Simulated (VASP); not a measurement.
# ZnS (F-43m) in VASP: a series of runs

The runs below take ZnS through single point, with PBE.

All numbers are computed with VASP 6.6.1; they aren't measurements. Logs are shortened: lines on timing, memory, paths and dates and some standing lists are left out, and cuts for length are marked.

## (1) The cell of the first run

The structure is cubic, space group F-43m (No. 216). The conventional cell has a = 5.275 Å, b = 5.275 Å, c = 5.275 Å, α = 90.00°, β = 90.00°, γ = 90.00°. Zn (site symmetry -43m) has 4 S at 2.28 Å within 3.0 Å. Within 3.0 Å of S (site symmetry -43m) lie 4 Zn at 2.28 Å.

## (2) Single point, PBE (18.35 Å³/atom)

INCAR reads:

```
ALGO = Normal
EDIFF = 1E-6
ENCUT = 500
GGA = PE
GGA_COMPAT = False
ISIF = 2
ISMEAR = 0
LASPH = True
LCHARG = False
LREAL = False
LWAVE = False
NBANDS = 16
NELM = 120
PREC = Accurate
SIGMA = 0.02
```

KPOINTS reads:

```
k-points
0
Gamma
  8 8 8
```

POSCAR reads:

```
ZnS
1.0
    0.0000000000      2.6376510442      2.6376510442
    2.6376510442      0.0000000000      2.6376510442
    2.6376510442      2.6376510442      0.0000000000
Zn S
1 1
Direct
    0.2500000000      0.2500000000      0.2500000000
    0.0000000000      0.0000000000      0.0000000000
```

Potentials or basis: VASP PAW PBE potentials, release 64 (Zn, S).

Command:

```console
> cat potpaw_PBE.64/Zn/POTCAR potpaw_PBE.64/S/POTCAR > POTCAR
> mpirun -np 1 vasp_std > vasp.out
```

OUTCAR:

```text
EDIFF = 1E-6
   ENCUT = 500
   GGA = PE
   ISIF = 2
   ISMEAR = 0
   LASPH = True
   LREAL = False
   NELM = 120
   PREC = Accurate

 ion  position               nearest neighbor table
   1  0.250  0.250  0.250-   2 2.28   2 2.28   2 2.28   2 2.28
   2  0.000  0.000  0.000-   1 2.28   1 2.28   1 2.28   1 2.28

  LATTYP: Found a face centered cubic cell.
 ALAT       =     5.2753020884

  Lattice vectors:

 A1 = (   0.0000000000,   2.6376510442,   2.6376510442)
 A2 = (   2.6376510442,   0.0000000000,   2.6376510442)
 A3 = (   2.6376510442,   2.6376510442,   0.0000000000)

Analysis of symmetry for initial positions (statically):
=====================================================================
 Subroutine PRICEL returns:
 Original cell was already a primitive cell.

 Routine SETGRP: Setting up the symmetry group for a
 face centered cubic supercell.

 Subroutine GETGRP returns: Found 24 space group operations
 (whereof 24 operations were pure point group operations)
 out of a pool of 48 trial point group operations.

The static configuration has the point symmetry T_d .

Analysis of symmetry for dynamics (positions and initial velocities):
=====================================================================
 Subroutine PRICEL returns:
 Original cell was already a primitive cell.

 Routine SETGRP: Setting up the symmetry group for a
 face centered cubic supercell.

 Subroutine GETGRP returns: Found 24 space group operations
 (whereof 24 operations were pure point group operations)
 out of a pool of 48 trial point group operations.

The dynamic configuration has the point symmetry T_d .

 Subroutine INISYM returns: Found 24 space group operations
 (whereof 24 operations are pure point group operations),
 and found     1 'primitive' translations

----------------------------------------------------------------------------------------

                                     Primitive cell

  volume of cell :      36.7013

  direct lattice vectors                    reciprocal lattice vectors
     0.000000000  2.637651044  2.637651044    -0.189562604  0.189562604  0.189562604
     2.637651044  0.000000000  2.637651044     0.189562604 -0.189562604  0.189562604
     2.637651044  2.637651044  0.000000000     0.189562604  0.189562604 -0.189562604

  length of vectors
     3.730201880  3.730201880  3.730201880     0.328332061  0.328332061  0.328332061

  position of ions in fractional coordinates (direct lattice)
     0.250000000  0.250000000  0.250000000
     0.000000000  0.000000000  0.000000000

  ion indices of the primitive-cell ions
   primitive index   ion index
                 1           1
                 2           2

----------------------------------------------------------------------------------------

 KPOINTS: k-points

Automatic generation of k-mesh.
 Grid dimensions read from file:
 generate k-points for:    8    8    8

 Generating k-lattice:

  Cartesian coordinates                     Fractional coordinates (reciprocal lattice)
    -0.023695325  0.023695325  0.023695325     0.125000000  0.000000000  0.000000000
     0.023695325 -0.023695325  0.023695325     0.000000000  0.125000000  0.000000000
     0.023695325  0.023695325 -0.023695325     0.000000000  0.000000000  0.125000000

  Length of vectors
     0.041041508  0.041041508  0.041041508

  Shift w.r.t. Gamma in fractional coordinates (k-lattice)
     0.000000000  0.000000000  0.000000000

 Subroutine IBZKPT returns following result:
 ===========================================

 Found     29 irreducible k-points:

 Following reciprocal coordinates:
            Coordinates               Weight
  0.000000  0.000000  0.000000      1.000000
  0.125000  0.000000  0.000000      8.000000
  0.250000  0.000000  0.000000      8.000000
  0.375000  0.000000  0.000000      8.000000
  0.500000  0.000000  0.000000      4.000000
  0.125000  0.125000  0.000000      6.000000
[... 16 lines left out ...]
  0.500000  0.250000  0.125000     48.000000
 -0.375000  0.250000  0.125000     24.000000
 [... further k-points ...]
   k-points           NKPTS =     29   k-points in BZ     NKDIM =     29   number of bands    NBANDS=     16
   number of dos      NEDOS =    301   number of ions     NIONS =      2
   total plane-waves  NPLWV =  21952
   dimension x,y,z NGX =    28 NGY =   28 NGZ =   28
   dimension x,y,z NGXF=    56 NGYF=   56 NGZF=   56
   ions per type =               1   1
   NGX,Y,Z   is equivalent  to a cutoff of  12.48, 12.48, 12.48 a.u.
   NGXF,Y,Z  is equivalent  to a cutoff of  24.96, 24.96, 24.96 a.u.
 SYSTEM =  unknown system
   PREC   = accura    normal or accurate (medium, high low for compatibility)
   ISTART =      0    job   : 0-new  1-cont  2-samecut
   ICHARG =      2    charge: 1-file 2-atom 10-const
   ISPIN  =      1    spin polarized calculation?
   LNONCOLLINEAR =      F non collinear calculations
   LSORBIT =      F    spin-orbit coupling
   LASPH  =      T    aspherical Exc in radial PAW
   ENCUT  =  500.0 eV  36.75 Ry    6.06 a.u.   6.80  6.80  6.80*2*pi/ulx,y,z
   NELM   =    120;   NELMIN=  2; NELMDL= -5     # of ELM steps
   EDIFF  = 0.1E-05   stopping-criterion for ELM
   LREAL  =      F    real-space projection
   EDIFFG = 0.1E-04   stopping-criterion for IOM
   NSW    =      0    number of steps for IOM
   IBRION =     -1    ionic relax: 0-MD 1-quasi-New 2-CG
   NFREE  =      0    steps in history (QN), initial steepest desc. (CG)
   ISIF   =      2    stress and relaxation
   ISYM   =      2    0-nonsym 1-usesym 2-fastsym
   POTIM  = 0.5000    time-step for ionic-motion
   TEBEG  =    0.0;   TEEND  =   0.0 temperature during run
   PSTRESS=    0.0 pullay stress
   NELECT =      18.0000    total number of electrons
   NUPDOWN=      -1.0000    fix difference up-down
   EMIN   =  10.00;   EMAX   =-10.00  energy-range for DOS
   EFERMI =   0.00;   METHOD = LEGACY
   ISMEAR =     0;   SIGMA  =   0.02  broadening in eV -4-tet -1-fermi 0-gaus
   EFERMI_NEDOS =   21; number of points for ismear=-14 and -15
   IALGO  =     38    algorithm
   IMIX   =      4    mixing-type and parameters
     AMIX     =   0.40;   BMIX     =  1.00
     AMIX_MAG =   1.60;   BMIX_MAG =  1.00
  volume/ion in A,a.u.               =      18.35       123.84
  Fermi-wavevector in a.u.,A,eV,Ry     =   1.291036  2.439704 22.677834  1.666774
  Thomas-Fermi vector in A             =   2.422831
   LORBIT       =      0    0 simple, 1 ext, 2 COOP (PROOUT), +10 PAW based schemes
   GGA     = PE    functional components
   LHFCALC =     F    Hartree Fock is set to
   AEXX    =    0.0000 exact exchange contribution
   IVDW    =     0    specifies the selected vdW correction
   LEPSILON=     F    determine dielectric tensor
   LRPA    =     F    only Hartree local field effects (RPA)
 non-spin polarized calculation
 Gauss-broadening in eV      SIGMA  =   0.02
  energy-cutoff  :      500.00
  volume of cell :       36.70
 maximum number of plane-waves:       950
   NGX = 13   NGY = 13   NGZ = 13

 number of electron      18.0000006 magnetization

 Free energy of the ion-electron system (eV)
  ---------------------------------------------------
  ext. energy  EPLUGINS =         0.00000000
  ---------------------------------------------------
  free energy    TOTEN  =        -6.76361628 eV

  energy without entropy =       -6.76361628  energy(sigma->0) =       -6.76361628

 E-fermi :   2.9340     XC(G=0):  -9.9750

 val. band max:        2.8117608873   @ k =   0.0000   0.0000   0.0000
 cond. band min:       5.2497179061   @ k =   0.0000   0.0000   0.0000
 fundamental gap:      2.4379570188
 Fermi energy:         2.9339654193

 k-point     1 :       0.0000    0.0000    0.0000
  band No.  band energies     occupation
      1     -10.8611      2.00000
      2      -3.8456      2.00000
      3      -3.8456      2.00000
      4      -3.8456      2.00000
      5      -3.2575      2.00000
      6      -3.2575      2.00000
[... 8 lines left out ...]
     15      14.6527      0.00000
     16      15.0907      0.00000

 k-point     2 :       0.1250    0.0000    0.0000
  band No.  band energies     occupation
      1     -10.7291      2.00000
      2      -3.8510      2.00000
      3      -3.8212      2.00000
      4      -3.8212      2.00000
      5      -3.2597      2.00000
      6      -3.2597      2.00000
[... 8 lines left out ...]
     15      14.0289      0.00000
     16      15.8457      0.00000

 k-point     3 :       0.2500    0.0000    0.0000
  band No.  band energies     occupation
      1     -10.3815      2.00000
      2      -3.8193      2.00000
      3      -3.7678      2.00000
      4      -3.7678      2.00000
      5      -3.2560      2.00000
      6      -3.2560      2.00000
[... 8 lines left out ...]
     15      13.8323      0.00000
     16      15.2276      0.00000

 k-point     4 :       0.3750    0.0000    0.0000
  band No.  band energies     occupation
      1      -9.9812      2.00000
      2      -3.7260      2.00000
      3      -3.7260      2.00000
      4      -3.6098      2.00000
      5      -3.2355      2.00000
      6      -3.2355      2.00000
[... 8 lines left out ...]
     15      15.0244      0.00000
     16      15.0244      0.00000
[... 324 lines left out ...]
 k-point    22 :       0.3750    0.2500    0.1250
  band No.  band energies     occupation
      1     -10.1074      2.00000
      2      -3.8524      2.00000
      3      -3.6954      2.00000
      4      -3.6671      2.00000
      5      -3.2872      2.00000
      6      -3.2117      2.00000
[... 8 lines left out ...]
     15      15.7905      0.00000
     16      18.3298      0.00000

 k-point    23 :       0.5000    0.2500    0.1250
  band No.  band energies     occupation
      1      -9.7710      2.00000
      2      -3.7377      2.00000
      3      -3.6626      2.00000
      4      -3.5236      2.00000
      5      -3.2398      2.00000
      6      -3.1811      2.00000
[... 8 lines left out ...]
     15      16.9427      0.00000
     16      17.4315      0.00000

 k-point    24 :      -0.3750    0.2500    0.1250
  band No.  band energies     occupation
      1      -9.6188      2.00000
      2      -3.7094      2.00000
      3      -3.6352      2.00000
      4      -3.3411      2.00000
      5      -3.2448      2.00000
      6      -2.9526      2.00000
[... 8 lines left out ...]
     15      16.5422      0.00000
     16      17.4179      0.00000

 [... further k-points ...]

------------------------ aborting loop because EDIFF is reached ----------------------------------------

  FORCE on cell =-STRESS in cart. coord.  units (eV):
  Direction    XX          YY          ZZ          XY          YZ          ZX
  --------------------------------------------------------------------------------------
  -------------------------------------------------------------------------------------
  Total        1.8867763      1.8867763      1.8867763      0.0000000      0.0000000      0.0000000
  in kB       82.3661923     82.3661923     82.3661923      0.0000000      0.0000000      0.0000000
  external PRESSURE =      82.3661923 kB  Pullay stress =       0.0000000 kB

 VOLUME and BASIS-vectors are now :
 -----------------------------------------------------------------------------
  energy-cutoff  :      500.00
  volume of cell :       36.70
      direct lattice vectors                 reciprocal lattice vectors
     0.000000000  2.637651044  2.637651044    -0.189562604  0.189562604  0.189562604
     2.637651044  0.000000000  2.637651044     0.189562604 -0.189562604  0.189562604
     2.637651044  2.637651044  0.000000000     0.189562604  0.189562604 -0.189562604

 POSITION                                       TOTAL-FORCE (eV/Angst)
 -----------------------------------------------------------------------------------
      1.31883      1.31883      1.31883         0.000000      0.000000      0.000000
      0.00000      0.00000      0.00000        -0.000000     -0.000000     -0.000000
 -----------------------------------------------------------------------------------
    total drift:                               -0.000001     -0.000001     -0.000001

  FREE ENERGIE OF THE ION-ELECTRON SYSTEM (eV)
  ---------------------------------------------------
  free  energy   TOTEN  =        -6.7636162832 eV

  energy  without entropy=       -6.7636162832  energy(sigma->0) =       -6.76361628
```

Wall time 10 s (1 thread of Intel Xeon 8481C, shared host); peak memory 0.16 GiB.

What came out:

| Property | Result |
| --- | --- |
| Free energy | -6.7636 eV |
| Pressure | 8.2 GPa |
| Band gap on the k mesh | 2.44 eV |

Levels at points of the mesh, in eV from the valence-band top:
```tsv
k point	band 6	band 7	band 8	band 9	band 10	band 11	band 12	band 13
(0.00, 0.00, 0.00)	-6.07	0.00	0.00	0.00	2.44	6.33	6.33	6.33
(0.50, 0.00, 0.00)	-5.88	-5.75	-0.98	-0.98	3.45	6.87	6.87	9.14
(0.50, 0.50, 0.00)	-5.83	-4.85	-2.49	-2.49	3.23	4.05	11.52	12.46
```

Caveat: the cell stands under pressure.

(Continued in part 2 of 3.)
